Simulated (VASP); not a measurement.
# CdS in VASP: a series of runs

Runs on CdS. Level: PBE+D3(BJ). Tasks: single point.

All numbers are computed with VASP 6.6.1; they aren't measurements. Logs are shortened: lines on timing, memory, paths and dates and some standing lists are left out, and cuts for length are marked.

### 1 The cell of the first run

The cell holds a slab with vacuum, 2 atoms: a = 4.231 Å, b = 4.231 Å, c = 28.000 Å, α = 90.00°, β = 90.00°, γ = 120.00°.

### 2 Single point, PBE+D3(BJ)

File INCAR:

```
PREC = Accurate ; ENCUT = 400
EDIFF = 1E-6 ; ISMEAR = 0
SIGMA = 0.02 ; LREAL = False
LASPH = True ; NELM = 120
ALGO = Normal ; ISIF = 2
LWAVE = False ; LCHARG = True
LDIPOL = True ; IDIPOL = 3
DIPOL = 0.5 0.5 0.500 ; GGA = PE
IVDW = 12 ; LELF = True
LVHAR = True ; LVACPOTAV = True
NBANDS = 16 ; GGA_COMPAT = False
NELMDL = -8
```

File KPOINTS:

```
Automatic mesh
0
Gamma
  9 9 1
```

File POSCAR:

```
CdS
1.0
    4.2308685215      0.0000000000      0.0000000000
   -2.1154342607      3.6640396197      0.0000000000
    0.0000000000      0.0000000000     28.0000000000
Cd S
1 1
Direct
    0.3333333333      0.6666666667      0.5001012561
    0.6666666667      0.3333333333      0.4998987439
```

Potentials or basis: VASP PAW PBE potentials, release 64 (Cd, S).

Command:

```
cat potpaw_PBE.64/Cd/POTCAR potpaw_PBE.64/S/POTCAR > POTCAR
mpirun -np 1 vasp_std > vasp.out
```

OUTCAR:

```text
PREC = Accurate
   ENCUT = 400
   EDIFF = 1E-6
   ISMEAR = 0
   LREAL = False
   LASPH = True
   NELM = 120
   ISIF = 2
   GGA = PE
   IVDW = 12
   NELMDL = -8
 IVDW          = 12

 ion  position               nearest neighbor table
   1  0.333  0.667  0.500-   2 2.44   2 2.44   2 2.44
   2  0.667  0.333  0.500-   1 2.44   1 2.44   1 2.44

  LATTYP: Found a hexagonal cell.
 ALAT       =     4.2308685215
 C/A-ratio  =     6.6180265016

  Lattice vectors:

 A1 = (   4.2308685215,   0.0000000000,   0.0000000000)
 A2 = (  -2.1154342607,   3.6640396197,   0.0000000000)
 A3 = (   0.0000000000,   0.0000000000,  28.0000000000)

Analysis of symmetry for initial positions (statically):
=====================================================================
 Subroutine PRICEL returns:
 Original cell was already a primitive cell.

 Routine SETGRP: Setting up the symmetry group for a
 hexagonal supercell.

 Subroutine GETGRP returns: Found  6 space group operations
 (whereof  6 operations were pure point group operations)
 out of a pool of 24 trial point group operations.

The static configuration has the point symmetry C_3v.

Analysis of symmetry for dynamics (positions and initial velocities):
=====================================================================
 Subroutine PRICEL returns:
 Original cell was already a primitive cell.

 Routine SETGRP: Setting up the symmetry group for a
 hexagonal supercell.

 Subroutine GETGRP returns: Found  6 space group operations
 (whereof  6 operations were pure point group operations)
 out of a pool of 24 trial point group operations.

The dynamic configuration has the point symmetry C_3v.

 Subroutine INISYM returns: Found  6 space group operations
 (whereof  6 operations are pure point group operations),
 and found     1 'primitive' translations

----------------------------------------------------------------------------------------

                                     Primitive cell

  volume of cell :     434.0580

  direct lattice vectors                    reciprocal lattice vectors
     4.230868521  0.000000000  0.000000000     0.236358089  0.136461407  0.000000000
    -2.115434261  3.664039620  0.000000000     0.000000000  0.272922813  0.000000000
     0.000000000  0.000000000 28.000000000     0.000000000  0.000000000  0.035714286

  length of vectors
     4.230868521  4.230868521 28.000000000     0.272922813  0.272922813  0.035714286

  position of ions in fractional coordinates (direct lattice)
     0.333333333  0.666666667  0.500101256
     0.666666667  0.333333333  0.499898744

  ion indices of the primitive-cell ions
   primitive index   ion index
                 1           1
                 2           2

----------------------------------------------------------------------------------------

 KPOINTS: Automatic mesh

Automatic generation of k-mesh.
 Grid dimensions read from file:
 generate k-points for:    9    9    1

 Generating k-lattice:

  Cartesian coordinates                     Fractional coordinates (reciprocal lattice)
     0.026262010  0.015162379  0.000000000     0.111111111  0.000000000  0.000000000
     0.000000000  0.030324757  0.000000000     0.000000000  0.111111111  0.000000000
     0.000000000  0.000000000  0.035714286     0.000000000  0.000000000  1.000000000

  Length of vectors
     0.030324757  0.030324757  0.035714286

  Shift w.r.t. Gamma in fractional coordinates (k-lattice)
     0.000000000  0.000000000  0.000000000

 Subroutine IBZKPT returns following result:
 ===========================================

 Found     12 irreducible k-points:

 Following reciprocal coordinates:
            Coordinates               Weight
  0.000000  0.000000  0.000000      1.000000
  0.111111 -0.000000  0.000000      6.000000
  0.222222  0.000000  0.000000      6.000000
  0.333333 -0.000000  0.000000      6.000000
  0.444444  0.000000  0.000000      6.000000
  0.111111  0.111111  0.000000      6.000000
  0.222222  0.111111  0.000000     12.000000
  0.333333  0.111111  0.000000     12.000000
  0.444444  0.111111  0.000000      6.000000
  0.222222  0.222222  0.000000      6.000000
  0.333333  0.222222  0.000000     12.000000
  0.333333  0.333333  0.000000      2.000000
   k-points           NKPTS =     12   k-points in BZ     NKDIM =     12   number of bands    NBANDS=     16
   number of dos      NEDOS =    301   number of ions     NIONS =      2
   total plane-waves  NPLWV = 150528
   dimension x,y,z NGX =    28 NGY =   28 NGZ =  192
   dimension x,y,z NGXF=    56 NGYF=   56 NGZF=  384
   ions per type =               1   1
   NGX,Y,Z   is equivalent  to a cutoff of  11.00, 11.00, 11.40 a.u.
   NGXF,Y,Z  is equivalent  to a cutoff of  22.00, 22.00, 22.80 a.u.
 SYSTEM =  unknown system
   PREC   = accura    normal or accurate (medium, high low for compatibility)
   ISTART =      0    job   : 0-new  1-cont  2-samecut
   ICHARG =      2    charge: 1-file 2-atom 10-const
   ISPIN  =      1    spin polarized calculation?
   LNONCOLLINEAR =      F non collinear calculations
   LSORBIT =      F    spin-orbit coupling
   LASPH  =      T    aspherical Exc in radial PAW
   ENCUT  =  400.0 eV  29.40 Ry    5.42 a.u.   6.90  6.90 45.66*2*pi/ulx,y,z
   NELM   =    120;   NELMIN=  2; NELMDL= -8     # of ELM steps
   EDIFF  = 0.1E-05   stopping-criterion for ELM
   LREAL  =      F    real-space projection
   EDIFFG = 0.1E-04   stopping-criterion for IOM
   NSW    =      0    number of steps for IOM
   IBRION =     -1    ionic relax: 0-MD 1-quasi-New 2-CG
   NFREE  =      0    steps in history (QN), initial steepest desc. (CG)
   ISIF   =      2    stress and relaxation
   ISYM   =      2    0-nonsym 1-usesym 2-fastsym
   POTIM  = 0.5000    time-step for ionic-motion
   TEBEG  =    0.0;   TEEND  =   0.0 temperature during run
   PSTRESS=    0.0 pullay stress
   NELECT =      18.0000    total number of electrons
   NUPDOWN=      -1.0000    fix difference up-down
   EMIN   =  10.00;   EMAX   =-10.00  energy-range for DOS
   EFERMI =   0.00;   METHOD = LEGACY
   ISMEAR =     0;   SIGMA  =   0.02  broadening in eV -4-tet -1-fermi 0-gaus
   EFERMI_NEDOS =   21; number of points for ismear=-14 and -15
   IALGO  =     38    algorithm
   IMIX   =      4    mixing-type and parameters
     AMIX     =   0.40;   BMIX     =  1.00
     AMIX_MAG =   1.60;   BMIX_MAG =  1.00
  volume/ion in A,a.u.               =     217.03      1464.58
  Fermi-wavevector in a.u.,A,eV,Ry     =   0.566652  1.070817  4.368756  0.321094
  Thomas-Fermi vector in A             =   1.605137
   LORBIT       =      0    0 simple, 1 ext, 2 COOP (PROOUT), +10 PAW based schemes
   GGA     = PE    functional components
   LHFCALC =     F    Hartree Fock is set to
   AEXX    =    0.0000 exact exchange contribution
   IVDW    =    12    specifies the selected vdW correction
   LEPSILON=     F    determine dielectric tensor
   LRPA    =     F    only Hartree local field effects (RPA)
 non-spin polarized calculation
 Gauss-broadening in eV      SIGMA  =   0.02
  energy-cutoff  :      400.00
  volume of cell :      434.06
 maximum number of plane-waves:      7926
 NGX is ok and might be reduce to    28
   NGX = 13   NGY = 13   NGZ = 91

 dipolmoment           0.000000      0.000000      0.000000 electrons x Angstroem

 number of electron      17.9999988 magnetization

 dipolmoment           0.000000      0.000000     -0.001436 electrons x Angstroem

 Free energy of the ion-electron system (eV)
  ---------------------------------------------------
  ext. energy  EPLUGINS =         0.00000000
  ---------------------------------------------------
  free energy    TOTEN  =        -5.64214362 eV

  energy without entropy =       -5.64214362  energy(sigma->0) =       -5.64214362

 E-fermi :  -4.8861     XC(G=0):  -1.4717

 val. band max:       -4.9748169112   @ k =   0.0000   0.0000   0.0000
 cond. band min:      -3.3100400826   @ k =   0.0000   0.0000   0.0000
 fundamental gap:      1.6647768286
 Fermi energy:        -4.8861442217

 k-point     1 :       0.0000    0.0000    0.0000
  band No.  band energies     occupation
      1     -16.6997      2.00000
      2     -12.6855      2.00000
      3     -12.6855      2.00000
      4     -12.1397      2.00000
      5     -12.1397      2.00000
      6     -11.9153      2.00000
[... 8 lines left out ...]
     15       1.5793      0.00000
     16       1.8701      0.00000

 k-point     2 :       0.1111   -0.0000    0.0000
  band No.  band energies     occupation
      1     -16.6593      2.00000
      2     -12.6678      2.00000
      3     -12.6518      2.00000
      4     -12.1541      2.00000
      5     -12.1417      2.00000
      6     -11.9024      2.00000
[... 8 lines left out ...]
     15       1.6850      0.00000
     16       1.8093      0.00000

 k-point     3 :       0.2222    0.0000    0.0000
  band No.  band energies     occupation
      1     -16.5561      2.00000
      2     -12.6044      2.00000
      3     -12.5635      2.00000
      4     -12.1897      2.00000
      5     -12.1468      2.00000
      6     -11.8666      2.00000
[... 8 lines left out ...]
     15       1.7148      0.00000
     16       2.1100      0.00000

 k-point     4 :       0.3333   -0.0000    0.0000
  band No.  band energies     occupation
      1     -16.4380      2.00000
      2     -12.4923      2.00000
      3     -12.4563      2.00000
      4     -12.2285      2.00000
      5     -12.1526      2.00000
      6     -11.8113      2.00000
[... 8 lines left out ...]
     15       2.3881      0.00000
     16       2.5721      0.00000

 k-point     5 :       0.4444    0.0000    0.0000
  band No.  band energies     occupation
      1     -16.3610      2.00000
      2     -12.3911      2.00000
      3     -12.3821      2.00000
      4     -12.2530      2.00000
      5     -12.1564      2.00000
      6     -11.7525      2.00000
[... 8 lines left out ...]
     15       3.0220      0.00000
     16       3.2904      0.00000

 k-point     6 :       0.1111    0.1111    0.0000
  band No.  band energies     occupation
      1     -16.5874      2.00000
      2     -12.6348      2.00000
      3     -12.5828      2.00000
      4     -12.1781      2.00000
      5     -12.1461      2.00000
      6     -11.8776      2.00000
[... 8 lines left out ...]
     15       1.5587      0.00000
     16       2.0055      0.00000

 k-point     7 :       0.2222    0.1111    0.0000
  band No.  band energies     occupation
      1     -16.4766      2.00000
      2     -12.5633      2.00000
      3     -12.4680      2.00000
      4     -12.2131      2.00000
      5     -12.1536      2.00000
      6     -11.8264      2.00000
[... 8 lines left out ...]
     15       1.9031      0.00000
     16       2.3809      0.00000

 k-point     8 :       0.3333    0.1111    0.0000
  band No.  band energies     occupation
      1     -16.3791      2.00000
      2     -12.4666      2.00000
      3     -12.3699      2.00000
      4     -12.2426      2.00000
      5     -12.1603      2.00000
      6     -11.7478      2.00000
[... 8 lines left out ...]
     15       2.7629      0.00000
     16       2.9793      0.00000

 k-point     9 :       0.4444    0.1111    0.0000
  band No.  band energies     occupation
      1     -16.3406      2.00000
      2     -12.4129      2.00000
      3     -12.3401      2.00000
      4     -12.2541      2.00000
      5     -12.1629      2.00000
      6     -11.6973      2.00000
[... 8 lines left out ...]
     15       3.6376      0.00000
     16       3.6800      0.00000

 k-point    10 :       0.2222    0.2222    0.0000
  band No.  band energies     occupation
      1     -16.3863      2.00000
      2     -12.5048      2.00000
      3     -12.3648      2.00000
      4     -12.2351      2.00000
      5     -12.1653      2.00000
      6     -11.7360      2.00000
[... 8 lines left out ...]
     15       2.5113      0.00000
     16       2.8769      0.00000

 k-point    11 :       0.3333    0.2222    0.0000
  band No.  band energies     occupation
      1     -16.3275      2.00000
      2     -12.4379      2.00000
      3     -12.3334      2.00000
      4     -12.2476      2.00000
      5     -12.1744      2.00000
      6     -11.6251      2.00000
[... 8 lines left out ...]
     15       3.4236      0.00000
     16       3.4550      0.00000

 k-point    12 :       0.3333    0.3333    0.0000
  band No.  band energies     occupation
      1     -16.3072      2.00000
      2     -12.4125      2.00000
      3     -12.3437      2.00000
      4     -12.2471      2.00000
      5     -12.1823      2.00000
      6     -11.5549      2.00000
[... 8 lines left out ...]
     15       4.0988      0.00000
     16       4.1386      0.00000

------------------------ aborting loop because EDIFF is reached ----------------------------------------

 Edisp (eV)   -0.26160

 E8    (eV) :    -0.1142

  FORCE on cell =-STRESS in cart. coord.  units (eV):
  Direction    XX          YY          ZZ          XY          YZ          ZX
  --------------------------------------------------------------------------------------
  -------------------------------------------------------------------------------------
  Total       0.03852     0.03852    -0.13410     0.00000     0.00000     0.00000
  in kB       0.14217     0.14217    -0.49499     0.00000     0.00000     0.00000
  external pressure =       -0.07 kB  Pullay stress =        0.00 kB

 VOLUME and BASIS-vectors are now :
 -----------------------------------------------------------------------------
  energy-cutoff  :      400.00
  volume of cell :      434.06
      direct lattice vectors                 reciprocal lattice vectors
     4.230868521  0.000000000  0.000000000     0.236358089  0.136461407  0.000000000
    -2.115434261  3.664039620  0.000000000     0.000000000  0.272922813  0.000000000
     0.000000000  0.000000000 28.000000000     0.000000000  0.000000000  0.035714286

 POSITION                                       TOTAL-FORCE (eV/Angst)
 -----------------------------------------------------------------------------------
     -0.00000      2.44269     14.00284         0.000000     -0.000000     -0.000933
      2.11543      1.22135     13.99716        -0.000000      0.000000      0.000933
 -----------------------------------------------------------------------------------
    total drift:                                0.000000     -0.000000      0.000097

  FREE ENERGIE OF THE ION-ELECTRON SYSTEM (eV)
  ---------------------------------------------------
  free  energy   TOTEN  =        -5.9037444029 eV

  energy  without entropy=       -5.9037444029  energy(sigma->0) =       -5.90374440

 vacuum level on the upper side and lower side of the slab         0.763         0.780
```

It took 2.6 min on 1 thread of Intel Xeon 8481C, shared host; peak memory 0.41 GiB.

What came out:

* Free energy: -5.9037 eV
* Band gap on the k mesh: 1.66 eV
* Dispersion energy per atom: -0.131 eV

Levels at points of the mesh, in eV from the valence-band top:
```csv
k point,band 7,band 8,band 9,band 10,band 11,band 12
"(0.00, 0.00, 0.00)",-1.25,0.00,0.00,1.66,5.13,5.35
```

### 3 Single point, PBE+D3(BJ)

This run uses another cell than the first one.

File INCAR:

```
PREC = Accurate
ENCUT = 400
EDIFF = 1E-6
ISMEAR = 0
SIGMA = 0.05
LREAL = F
LASPH = T
NELM = 120
ALGO = Normal
ISIF = 2
LWAVE = F
LCHARG = F
LDIPOL = T
IDIPOL = 3
DIPOL = 0.5 0.5 0.257
GGA = PE
IVDW = 12
NBANDS = 16
GGA_COMPAT = F
NELMDL = -8
```

KPOINTS is that of step 2.

File POSCAR:

```
CdS
1.0
    4.2308685215      0.0000000000      0.0000000000
   -2.1154342607      3.6640396197      0.0000000000
    0.0000000000      0.0000000000     17.5113406786
Cd S
1 1
Direct
    0.3333333333      0.6666666667      0.2573001361
    0.6666666667      0.3333333333      0.2569763265
```

Potentials or basis: VASP PAW PBE potentials, release 64 (Cd, S).

Command:

```
cat potpaw_PBE.64/Cd/POTCAR potpaw_PBE.64/S/POTCAR > POTCAR
mpirun -np 1 vasp_std > vasp.out
```

It took 88 s on 1 thread of Intel Xeon 8481C, shared host; peak memory 0.3 GiB.

Results (log left out):

```
Free energy                : -5.9043 eV
Band gap on the k mesh     : 1.66 eV
Dispersion energy per atom : -0.131 eV
```

Levels at points of the mesh, in eV from the valence-band top:
| k point | band 6 | band 7 | band 8 | band 9 | band 10 | band 11 | band 12 | band 13 |
| --- | --- | --- | --- | --- | --- | --- | --- | --- |
| (0.00, 0.00, 0.00) | -6.94 | -1.25 | 0.00 | 0.00 | 1.66 | 5.15 | 5.32 | 6.19 |
